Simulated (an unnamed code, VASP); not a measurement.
**Zr4ZnPd in VASP and in the unnamed code**

```xyz
6
Lattice="0.0000 3.9696 3.9696 3.9696 0.0000 3.9696 3.9696 3.9696 0.0000" Properties=species:S:1:pos:R:3 pbc="T T T"
Zr    4.9609    2.9784    4.9609
Zr    4.9609    4.9609    2.9784
Zr    2.9784    2.9784    2.9784
Zr    2.9784    4.9609    4.9609
Zn    5.9545    5.9545    5.9545
Pd    0.0000    0.0000    0.0000
```

Alike in both runs: functional PBE; k mesh 4 × 4 × 4; occupations gaussian, width 0.1 eV; no spin polarisation.

The unnamed code relaxed the structure, and its values are those at the end. VASP's run is a single point on that final structure, the one shown.

|  | VASP | unnamed code |
| --- | --- | --- |
| version | VASP 6.6.1 | unnamed code |
| potentials or method | VASP PAW PBE potentials, release 64 (Zr_sv, Zn, Pd) | scalar-relativistic, plane waves, PAW |
| plane-wave cutoff (eV) | 520 | 420 |
| valence electrons in the cell | 70 | 78 |

VASP gave:

```
gap on the k mesh at the Fermi level (eV) : none
pressure (GPa)                            : 0.2
```

Question: Estimate the unnamed code's values.

Answer: gap on the k mesh at the Fermi level (eV): none; pressure (GPa): 0.1.

A gap of «none» marks a metal or a gap that the smearing closes. VASP's potentials hold 70 valence electrons a cell and the unnamed code's 78, so a difference there can come from the potentials and not from the codes.

Time and hardware:

- unnamed code: 38 s of wall time on 1 thread of an Arm Neoverse V1, started by `dft run input.yaml --threads 1 --pin off --max-ram 2560MiB --backend cpu --events-out ev --progress --plain --runs-dir out`.

Each run was timed once on a host shared with other jobs, which can slow it. The unnamed code's time covers its whole relaxation, of 8 steps. The unnamed code was a development build.
